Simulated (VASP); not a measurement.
# TaSe2 in VASP: single point with LDA

Aim: the single point of TaSe2 with LDA.

Program: VASP 6.6.1. These are calculated values, not measurements. Logs are shortened: lines on timing, memory, paths and dates and some standing lists are left out, and cuts for length are marked.

## (1) The cell of the first run

The cell holds a slab with vacuum, 3 atoms: a = 3.431 Å, b = 3.431 Å, c = 24.960 Å, α = 90.00°, β = 90.00°, γ = 120.00°.

## (2) Single point, LDA

INCAR reads:

```
SYSTEM = TaSe2
PREC     = Accurate       ! precision mode
ENCUT    = 400            ! plane-wave cutoff, eV
EDIFF    = 1E-6           ! SCF threshold, eV
ISMEAR   = 0              ! smearing method
SIGMA    = 0.04           ! smearing width, eV
LREAL    = .FALSE.        ! projectors in reciprocal space
LASPH    = .TRUE.         ! aspherical terms in the spheres
NELM     = 120            ! most SCF steps
ALGO     = Normal         ! electronic algorithm
ISIF     = 2              ! what is computed and relaxed
LWAVE    = .FALSE.        ! write WAVECAR
LCHARG   = .FALSE.        ! write CHGCAR
LDIPOL   = .TRUE.       
IDIPOL   = 3            
DIPOL    = 0.5 0.5 0.634
NBANDS   = 18             ! bands
GGA_COMPAT= .FALSE.      
NELMDL   = -8
```

KPOINTS reads:

```
Automatic mesh
0
G
  12 12 1
  0 0 0
```

POSCAR reads:

```
TaSe2
1.0
    3.4312747211      0.0000000000      0.0000000000
   -1.7156373605      2.9715710758      0.0000000000
    0.0000000000      0.0000000000     24.9600000000
Se Ta
2 1
Direct
    0.3333333333      0.6666666667      0.5683440090
    0.3333333333      0.6666666667      0.7003372860
    0.6666666667      0.3333333333      0.6342348264
```

Potentials or basis: VASP PAW LDA potentials, release 64 (Se, Ta_pv).

On the command line:

```sh
> cat potpaw_LDA.64/Se/POTCAR potpaw_LDA.64/Ta_pv/POTCAR > POTCAR
> mpirun -np 1 vasp_std > vasp.out
```

OUTCAR:

```text
SYSTEM = TaSe2
   PREC = Accurate
   ENCUT = 400
   EDIFF = 1E-6
   ISMEAR = 0
   LREAL = .FALSE.
   LASPH = .TRUE.
   NELM = 120
   ISIF = 2
   NELMDL = -8

 ion  position               nearest neighbor table
   1  0.333  0.667  0.568-   3 2.57   3 2.57   3 2.57
   2  0.333  0.667  0.700-   3 2.58   3 2.58   3 2.58
   3  0.667  0.333  0.634-   1 2.57   1 2.57   1 2.57   2 2.58   2 2.58   2 2.58

  LATTYP: Found a hexagonal cell.
 ALAT       =     3.4312747211
 C/A-ratio  =     7.2742645311

  Lattice vectors:

 A1 = (   3.4312747211,   0.0000000000,   0.0000000000)
 A2 = (  -1.7156373605,   2.9715710758,   0.0000000000)
 A3 = (   0.0000000000,   0.0000000000,  24.9600000000)

Analysis of symmetry for initial positions (statically):
=====================================================================
 Subroutine PRICEL returns:
 Original cell was already a primitive cell.

 Routine SETGRP: Setting up the symmetry group for a
 hexagonal supercell.

 Subroutine GETGRP returns: Found  6 space group operations
 (whereof  6 operations were pure point group operations)
 out of a pool of 24 trial point group operations.

The static configuration has the point symmetry C_3v.

Analysis of symmetry for dynamics (positions and initial velocities):
=====================================================================
 Subroutine PRICEL returns:
 Original cell was already a primitive cell.

 Routine SETGRP: Setting up the symmetry group for a
 hexagonal supercell.

 Subroutine GETGRP returns: Found  6 space group operations
 (whereof  6 operations were pure point group operations)
 out of a pool of 24 trial point group operations.

The dynamic configuration has the point symmetry C_3v.

 Subroutine INISYM returns: Found  6 space group operations
 (whereof  6 operations are pure point group operations),
 and found     1 'primitive' translations

----------------------------------------------------------------------------------------

                                     Primitive cell

  volume of cell :     254.4991

  direct lattice vectors                    reciprocal lattice vectors
     3.431274721  0.000000000  0.000000000     0.291436880  0.168261161  0.000000000
    -1.715637360  2.971571076  0.000000000     0.000000000  0.336522323  0.000000000
     0.000000000  0.000000000 24.960000000     0.000000000  0.000000000  0.040064103

  length of vectors
     3.431274721  3.431274721 24.960000000     0.336522323  0.336522323  0.040064103

  position of ions in fractional coordinates (direct lattice)
[... 84 lines left out ...]
   TEBEG  =    0.0;   TEEND  =   0.0 temperature during run
   PSTRESS=    0.0 pullay stress
   NELECT =      23.0000    total number of electrons
   NUPDOWN=      -1.0000    fix difference up-down
   EMIN   =  10.00;   EMAX   =-10.00  energy-range for DOS
   EFERMI =   0.00;   METHOD = LEGACY
   ISMEAR =     0;   SIGMA  =   0.04  broadening in eV -4-tet -1-fermi 0-gaus
   EFERMI_NEDOS =   21; number of points for ismear=-14 and -15
   IALGO  =     38    algorithm
   IMIX   =      4    mixing-type and parameters
     AMIX     =   0.40;   BMIX     =  1.00
     AMIX_MAG =   1.60;   BMIX_MAG =  1.00
  volume/ion in A,a.u.               =      84.83       572.48
  Fermi-wavevector in a.u.,A,eV,Ry     =   0.734664  1.388314  7.343487  0.539731
  Thomas-Fermi vector in A             =   1.827672
   LORBIT       =      0    0 simple, 1 ext, 2 COOP (PROOUT), +10 PAW based schemes
   GGA     = CA    functional components
   LHFCALC =     F    Hartree Fock is set to
   AEXX    =    0.0000 exact exchange contribution
   IVDW    =     0    specifies the selected vdW correction
   LEPSILON=     F    determine dielectric tensor
   LRPA    =     F    only Hartree local field effects (RPA)
 non-spin polarized calculation
 Gauss-broadening in eV      SIGMA  =   0.04
  energy-cutoff  :      400.00
  volume of cell :      254.50
 maximum number of plane-waves:      4689
 NGX is ok and might be reduce to    24
   NGX = 11   NGY = 11   NGZ = 81

 dipolmoment           0.000000      0.000000     -0.000000 electrons x Angstroem

 number of electron      22.9999994 magnetization

 dipolmoment           0.000000      0.000000      0.000546 electrons x Angstroem

 Free energy of the ion-electron system (eV)
  ---------------------------------------------------
  ext. energy  EPLUGINS =         0.00000000
  ---------------------------------------------------
  free energy    TOTEN  =       -23.47881308 eV

  energy without entropy =      -23.47669838  energy(sigma->0) =      -23.47775573

 E-fermi :  -3.2275     XC(G=0):  -3.1346

 val. band max:       -3.2561579098   @ k =   0.1667   0.1667   0.0000
 cond. band min:      -3.1058164733   @ k =   0.3333   0.1667   0.0000
 fundamental gap:      0.1503414365
 Fermi energy:        -3.2274933513

 k-point     1 :       0.0000    0.0000    0.0000
  band No.  band energies     occupation
      1     -37.5311      2.00000
      2     -37.4499      2.00000
      3     -37.4499      2.00000
      4     -17.3164      2.00000
      5     -16.0093      2.00000
      6      -8.6653      2.00000
[... 376 lines left out ...]
      5     -15.2463      2.00000
      6      -7.8810      2.00000
[... 10 lines left out ...]
     17       3.1648      0.00000
     18       3.5189      0.00000

------------------------ aborting loop because EDIFF is reached ----------------------------------------

 vacuum level on the upper side and lower side of the slab       (xc-potential included)        -0.004        -0.014

  FORCE on cell =-STRESS in cart. coord.  units (eV):
  Direction    XX          YY          ZZ          XY          YZ          ZX
  --------------------------------------------------------------------------------------
  -------------------------------------------------------------------------------------
  Total       -0.8085244     -0.8085244      0.1466310     -0.0000000      0.0000000      0.0000000
  in kB       -5.0899972     -5.0899972      0.9231029     -0.0000000      0.0000000      0.0000000
  external PRESSURE =      -3.0856305 kB  Pullay stress =       0.0000000 kB

 VOLUME and BASIS-vectors are now :
 -----------------------------------------------------------------------------
  energy-cutoff  :      400.00
  volume of cell :      254.50
      direct lattice vectors                 reciprocal lattice vectors
     3.431274721  0.000000000  0.000000000     0.291436880  0.168261161  0.000000000
    -1.715637360  2.971571076  0.000000000     0.000000000  0.336522323  0.000000000
     0.000000000  0.000000000 24.960000000     0.000000000  0.000000000  0.040064103

 POSITION                                       TOTAL-FORCE (eV/Angst)
 -----------------------------------------------------------------------------------
     -0.00000      1.98105     14.18587         0.000000      0.000000     -0.078820
     -0.00000      1.98105     17.48042        -0.000000     -0.000000      0.024580
      1.71564      0.99052     15.83050         0.000000      0.000000      0.054241
 -----------------------------------------------------------------------------------
    total drift:                                0.000000     -0.000000      0.000493

  FREE ENERGIE OF THE ION-ELECTRON SYSTEM (eV)
  ---------------------------------------------------
  free  energy   TOTEN  =       -23.4788130763 eV

  energy  without entropy=      -23.4766983767  energy(sigma->0) =      -23.47775573

 vacuum level on the upper side and lower side of the slab         2.480         2.471
```

stdout:

```text
POSCAR found type information on POSCAR SeTa
 POSCAR found :  2 types and       3 ions
 scaLAPACK will be used
 LDA part: xc-table for (Slater(with rela. corr.)+CA(PZ))
 , standard interpolation
 POSCAR, INCAR and KPOINTS ok, starting setup
 FFT: planning ... GRIDC
 FFT: planning ... GRID_SOFT
 FFT: planning ... GRID
 WAVECAR not read
 entering main loop
```

It took 77 s on 1 thread of Intel Xeon (Emerald Rapids), shared host; peak memory 0.27 GiB.

Results:

```yaml
Free_energy: -23.4788 eV
Largest_force: 0.079 eV/Å
Band_gap_on_the_k_mesh: zero (an odd number of electrons rules out a gap without spin polarisation)
```

Forces in eV/Å, atoms in the order of the input:
```
Se   0.000  0.000 -0.079
Se   0.000  0.000  0.025
Ta   0.000  0.000  0.054
```

Caveat: spin-orbit coupling is left out, which moves the levels of the heavy elements; an odd number of electrons without spin polarisation forces a metal; a magnetic or distorted state may lie lower.

The gap in the log of VASP goes by the Fermi energy; the results here count the filled bands.